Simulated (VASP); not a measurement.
# BP in VASP: single point with LDA

Aim: the single point of BP with LDA.

All numbers are computed with VASP 6.6.1; they aren't measurements. Logs are shortened: lines on timing, memory, paths and dates and some standing lists are left out, and cuts for length are marked.

## (1) The cell of the first run

The cell holds a slab with vacuum, 2 atoms: a = 3.180 Å, b = 3.180 Å, c = 21.200 Å, α = 90.00°, β = 90.00°, γ = 120.00°.

## (2) Single point, LDA

Contents of INCAR:

```
PREC = Accurate ; ENCUT = 420
EDIFF = 1E-6 ; ISMEAR = 0
SIGMA = 0.04 ; LREAL = False
LASPH = True ; NELM = 120
ALGO = Normal ; ISIF = 2
LWAVE = False ; LCHARG = False
LDIPOL = True ; IDIPOL = 3
DIPOL = 0.5 0.5 0.654 ; GGA = CA
NBANDS = 11 ; GGA_COMPAT = False
NELMDL = -8
```

Contents of KPOINTS:

```
regular mesh
0
Gamma
  12 12 1
```

Contents of POSCAR:

```
BP
1.0
    3.1800744943      0.0000000000      0.0000000000
   -1.5900372472      2.7540252980      0.0000000000
    0.0000000000      0.0000000000     21.2000000000
B P
1 1
Direct
    0.3333333333      0.6666666667      0.6545333020
    0.0000000000      0.0000000000      0.6536502132
```

Potentials or basis: VASP PAW LDA potentials, release 64 (B, P).

Command:

```
> cat potpaw_LDA.64/B/POTCAR potpaw_LDA.64/P/POTCAR > POTCAR
> mpirun -np 1 vasp_std > vasp.out
```

OUTCAR:

```text
PREC = Accurate
   ENCUT = 420
   EDIFF = 1E-6
   ISMEAR = 0
   LREAL = False
   LASPH = True
   NELM = 120
   ISIF = 2
   GGA = CA
   NELMDL = -8

 ion  position               nearest neighbor table
   1  0.333  0.667  0.655-   2 1.84   2 1.84   2 1.84
   2  0.000  0.000  0.654-   1 1.84   1 1.84   1 1.84

  LATTYP: Found a hexagonal cell.
 ALAT       =     3.1800744943
 C/A-ratio  =     6.6665104978

  Lattice vectors:

 A1 = (   3.1800744943,   0.0000000000,   0.0000000000)
 A2 = (  -1.5900372472,   2.7540252980,   0.0000000000)
 A3 = (   0.0000000000,   0.0000000000,  21.2000000000)

Analysis of symmetry for initial positions (statically):
=====================================================================
 Subroutine PRICEL returns:
 Original cell was already a primitive cell.

 Routine SETGRP: Setting up the symmetry group for a
 hexagonal supercell.

 Subroutine GETGRP returns: Found  6 space group operations
 (whereof  6 operations were pure point group operations)
 out of a pool of 24 trial point group operations.

The static configuration has the point symmetry C_3v.

Analysis of symmetry for dynamics (positions and initial velocities):
=====================================================================
 Subroutine PRICEL returns:
 Original cell was already a primitive cell.

 Routine SETGRP: Setting up the symmetry group for a
 hexagonal supercell.

 Subroutine GETGRP returns: Found  6 space group operations
 (whereof  6 operations were pure point group operations)
 out of a pool of 24 trial point group operations.

The dynamic configuration has the point symmetry C_3v.

 Subroutine INISYM returns: Found  6 space group operations
 (whereof  6 operations are pure point group operations),
 and found     1 'primitive' translations

----------------------------------------------------------------------------------------

                                     Primitive cell

  volume of cell :     185.6697

  direct lattice vectors                    reciprocal lattice vectors
     3.180074494  0.000000000  0.000000000     0.314458042  0.181552435  0.000000000
    -1.590037247  2.754025298  0.000000000     0.000000000  0.363104871  0.000000000
     0.000000000  0.000000000 21.200000000     0.000000000  0.000000000  0.047169811

  length of vectors
     3.180074494  3.180074494 21.200000000     0.363104871  0.363104871  0.047169811

  position of ions in fractional coordinates (direct lattice)
     0.333333333  0.666666667  0.654533302
     0.000000000  0.000000000  0.653650213

  ion indices of the primitive-cell ions
   primitive index   ion index
                 1           1
                 2           2

----------------------------------------------------------------------------------------

 KPOINTS: regular mesh

Automatic generation of k-mesh.
 Grid dimensions read from file:
 generate k-points for:   12   12    1

 Generating k-lattice:

  Cartesian coordinates                     Fractional coordinates (reciprocal lattice)
     0.026204837  0.015129370  0.000000000     0.083333333  0.000000000  0.000000000
     0.000000000  0.030258739  0.000000000     0.000000000  0.083333333  0.000000000
     0.000000000  0.000000000  0.047169811     0.000000000  0.000000000  1.000000000

  Length of vectors
     0.030258739  0.030258739  0.047169811

  Shift w.r.t. Gamma in fractional coordinates (k-lattice)
     0.000000000  0.000000000  0.000000000

 Subroutine IBZKPT returns following result:
 ===========================================

 Found     19 irreducible k-points:

 Following reciprocal coordinates:
            Coordinates               Weight
  0.000000  0.000000  0.000000      1.000000
  0.083333  0.000000  0.000000      6.000000
  0.166667  0.000000  0.000000      6.000000
  0.250000  0.000000  0.000000      6.000000
  0.333333  0.000000  0.000000      6.000000
  0.416667  0.000000  0.000000      6.000000
[... 11 lines left out ...]
  0.333333  0.250000  0.000000     12.000000
  0.333333  0.333333  0.000000      2.000000
   k-points           NKPTS =     19   k-points in BZ     NKDIM =     19   number of bands    NBANDS=     11
   number of dos      NEDOS =    301   number of ions     NIONS =      2
   total plane-waves  NPLWV =  82944
   dimension x,y,z NGX =    24 NGY =   24 NGZ =  144
   dimension x,y,z NGXF=    48 NGYF=   48 NGZF=  288
   ions per type =               1   1
   NGX,Y,Z   is equivalent  to a cutoff of  12.55, 12.55, 11.29 a.u.
   NGXF,Y,Z  is equivalent  to a cutoff of  25.09, 25.09, 22.58 a.u.
 SYSTEM =  unknown system
   PREC   = accura    normal or accurate (medium, high low for compatibility)
   ISTART =      0    job   : 0-new  1-cont  2-samecut
   ICHARG =      2    charge: 1-file 2-atom 10-const
   ISPIN  =      1    spin polarized calculation?
   LNONCOLLINEAR =      F non collinear calculations
   LSORBIT =      F    spin-orbit coupling
   LASPH  =      T    aspherical Exc in radial PAW
   ENCUT  =  420.0 eV  30.87 Ry    5.56 a.u.   5.31  5.31 35.43*2*pi/ulx,y,z
   NELM   =    120;   NELMIN=  2; NELMDL= -8     # of ELM steps
   EDIFF  = 0.1E-05   stopping-criterion for ELM
   LREAL  =      F    real-space projection
   EDIFFG = 0.1E-04   stopping-criterion for IOM
   NSW    =      0    number of steps for IOM
   IBRION =     -1    ionic relax: 0-MD 1-quasi-New 2-CG
   NFREE  =      0    steps in history (QN), initial steepest desc. (CG)
   ISIF   =      2    stress and relaxation
   ISYM   =      2    0-nonsym 1-usesym 2-fastsym
   POTIM  = 0.5000    time-step for ionic-motion
   TEBEG  =    0.0;   TEEND  =   0.0 temperature during run
   PSTRESS=    0.0 pullay stress
   NELECT =       8.0000    total number of electrons
   NUPDOWN=      -1.0000    fix difference up-down
   EMIN   =  10.00;   EMAX   =-10.00  energy-range for DOS
   EFERMI =   0.00;   METHOD = LEGACY
   ISMEAR =     0;   SIGMA  =   0.04  broadening in eV -4-tet -1-fermi 0-gaus
   EFERMI_NEDOS =   21; number of points for ismear=-14 and -15
   IALGO  =     38    algorithm
   IMIX   =      4    mixing-type and parameters
     AMIX     =   0.40;   BMIX     =  1.00
     AMIX_MAG =   1.60;   BMIX_MAG =  1.00
  volume/ion in A,a.u.               =      92.83       626.48
  Fermi-wavevector in a.u.,A,eV,Ry     =   0.573929  1.084568  4.481677  0.329394
  Thomas-Fermi vector in A             =   1.615410
   LORBIT       =      0    0 simple, 1 ext, 2 COOP (PROOUT), +10 PAW based schemes
   GGA     = CA    functional components
   LHFCALC =     F    Hartree Fock is set to
   AEXX    =    0.0000 exact exchange contribution
   IVDW    =     0    specifies the selected vdW correction
   LEPSILON=     F    determine dielectric tensor
   LRPA    =     F    only Hartree local field effects (RPA)
 non-spin polarized calculation
 Gauss-broadening in eV      SIGMA  =   0.04
  energy-cutoff  :      420.00
  volume of cell :      185.67
 maximum number of plane-waves:      3655
 NGX is ok and might be reduce to    24
   NGX = 11   NGY = 11   NGZ = 71

 dipolmoment           0.000000      0.000000     -0.000000 electrons x Angstroem

 number of electron       8.0000001 magnetization

 dipolmoment           0.000000      0.000000      0.000589 electrons x Angstroem

 Free energy of the ion-electron system (eV)
  ---------------------------------------------------
  ext. energy  EPLUGINS =         0.00000000
  ---------------------------------------------------
  free energy    TOTEN  =       -13.35172732 eV

  energy without entropy =      -13.35172732  energy(sigma->0) =      -13.35172732

 E-fermi :  -3.5105     XC(G=0):  -2.0970

 val. band max:       -3.7160102922   @ k =   0.3333   0.3333   0.0000
 cond. band min:      -2.8986832198   @ k =   0.3333   0.3333   0.0000
 fundamental gap:      0.8173270724
 Fermi energy:        -3.5104694459

 k-point     1 :       0.0000    0.0000    0.0000
  band No.  band energies     occupation
      1     -17.4892      2.00000
      2      -8.0271      2.00000
      3      -5.3665      2.00000
      4      -5.3665      2.00000
      5      -0.0130      0.00000
      6       0.9856      0.00000
      7       0.9856      0.00000
      8       1.3373      0.00000
      9       1.5967      0.00000
     10       2.2738      0.00000
     11       2.4781      0.00000

 k-point     2 :       0.0833    0.0000    0.0000
  band No.  band energies     occupation
      1     -17.3818      2.00000
      2      -7.9095      2.00000
      3      -5.8943      2.00000
      4      -5.5764      2.00000
      5       0.1080      0.00000
      6       0.8017      0.00000
      7       1.4255      0.00000
      8       1.4712      0.00000
      9       1.7378      0.00000
     10       2.6116      0.00000
     11       2.6766      0.00000

 k-point     3 :       0.1667    0.0000    0.0000
  band No.  band energies     occupation
      1     -17.0622      2.00000
      2      -7.5594      2.00000
      3      -7.1517      2.00000
      4      -6.0602      2.00000
      5       0.2707      0.00000
      6       0.6100      0.00000
      7       1.8692      0.00000
      8       2.1515      0.00000
      9       2.5939      0.00000
     10       2.9821      0.00000
     11       3.1442      0.00000
[... 197 lines left out ...]
 k-point    18 :       0.3333    0.2500    0.0000
  band No.  band energies     occupation
      1     -14.2427      2.00000
      2     -11.5340      2.00000
      3      -9.6833      2.00000
      4      -4.2493      2.00000
      5      -2.4137      0.00000
      6       2.8026      0.00000
      7       2.8700      0.00000
      8       4.3007      0.00000
      9       5.4649      0.00000
     10       6.4759      0.00000
     11       6.6781      0.00000

 k-point    19 :       0.3333    0.3333    0.0000
  band No.  band energies     occupation
      1     -13.9807      2.00000
      2     -11.5752      2.00000
      3     -10.1507      2.00000
      4      -3.7160      2.00000
      5      -2.8987      0.00000
      6       2.4847      0.00000
      7       3.6399      0.00000
      8       4.6803      0.00000
      9       6.0234      0.00000
     10       7.0965      0.00000
     11       7.1982      0.00000

------------------------ aborting loop because EDIFF is reached ----------------------------------------

 vacuum level on the upper side and lower side of the slab       (xc-potential included)        -0.147        -0.157

  FORCE on cell =-STRESS in cart. coord.  units (eV):
  Direction    XX          YY          ZZ          XY          YZ          ZX
  --------------------------------------------------------------------------------------
  -------------------------------------------------------------------------------------
  Total       -0.0685793     -0.0685793     -0.0055441      0.0000000      0.0000000      0.0000000
  in kB       -0.5917829     -0.5917829     -0.0478414      0.0000000      0.0000000      0.0000000
  external PRESSURE =      -0.4104690 kB  Pullay stress =       0.0000000 kB

 VOLUME and BASIS-vectors are now :
 -----------------------------------------------------------------------------
  energy-cutoff  :      420.00
  volume of cell :      185.67
      direct lattice vectors                 reciprocal lattice vectors
     3.180074494  0.000000000  0.000000000     0.314458042  0.181552435  0.000000000
    -1.590037247  2.754025298  0.000000000     0.000000000  0.363104871  0.000000000
     0.000000000  0.000000000 21.200000000     0.000000000  0.000000000  0.047169811

 POSITION                                       TOTAL-FORCE (eV/Angst)
 -----------------------------------------------------------------------------------
     -0.00000      1.83602     13.87611        -0.000000      0.000000     -0.056023
      0.00000      0.00000     13.85738         0.000000      0.000000      0.056023
 -----------------------------------------------------------------------------------
    total drift:                                0.000000     -0.000000      0.000100

  FREE ENERGIE OF THE ION-ELECTRON SYSTEM (eV)
  ---------------------------------------------------
  free  energy   TOTEN  =       -13.3517273248 eV

  energy  without entropy=      -13.3517273248  energy(sigma->0) =      -13.35172732

 vacuum level on the upper side and lower side of the slab         1.415         1.404
```

It took 31 s on 1 thread of Intel Xeon 8481C, shared host; peak memory 0.22 GiB.

What came out:

```
Free energy            : -13.3517 eV
Largest force          : 0.056 eV/Å
Band gap on the k mesh : 0.82 eV
```

Forces in eV/Å, atoms in the order of the input:
```
B    0.000  0.000 -0.056
P    0.000  0.000  0.056
```
